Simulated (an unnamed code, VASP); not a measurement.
# Two plane-wave programs on Mn3Cu

```xyz
4
Lattice="3.5252 0.0000 0.0000 0.0000 3.5252 0.0000 0.0000 0.0000 3.5252" Properties=species:S:1:pos:R:3 pbc="T T T"
Mn    0.0000    1.7626    1.7626
Mn    1.7626    0.0000    1.7626
Mn    1.7626    1.7626    0.0000
Cu    0.0000    0.0000    0.0000
```

Alike in both runs: functional PBE; k mesh 12 × 12 × 12; occupations gaussian, width 0.1 eV; no spin polarisation.

The unnamed code relaxed the structure, and its values are those at the end. VASP's run is a single point on that final structure, the one shown.

|  | VASP | unnamed code |
| --- | --- | --- |
| version | VASP 6.6.1 | unnamed code |
| potentials or method | VASP PAW PBE potentials, release 64 (Mn_pv, Cu) | scalar-relativistic, plane waves, PAW |
| plane-wave cutoff (eV) | 520 | 420 |
| valence electrons in the cell | 50 | 64 |

```csv
,VASP,unnamed code,unnamed code less VASP
gap on the k mesh at the Fermi level (eV),none,none,-
pressure (GPa),0.3,0.0,-0.25
```

A gap of «none» marks a metal or a gap that the smearing closes. VASP's potentials hold 50 valence electrons a cell and the unnamed code's 64, so a difference there can come from the potentials and not from the codes.

How long it took:

|  | unnamed code | VASP |
| --- | --- | --- |
| wall time | 33 s | not given |
| run on | 1 thread | 1 core |
| processor | Intel Xeon Platinum 8375C (Ice Lake) | Intel Xeon Platinum 8488C (Sapphire Rapids) |
| launch command | `dft run input.yaml --threads 1 --pin off --max-ram 2560MiB --backend cpu --events-out ev --progress --plain --runs-dir out` | `mpirun -np 1 vasp_std > vasp.out` |

Each run was timed once on a host shared with other jobs, which can slow it. The unnamed code's time covers its whole relaxation, of 4 steps. The unnamed code was a development build.
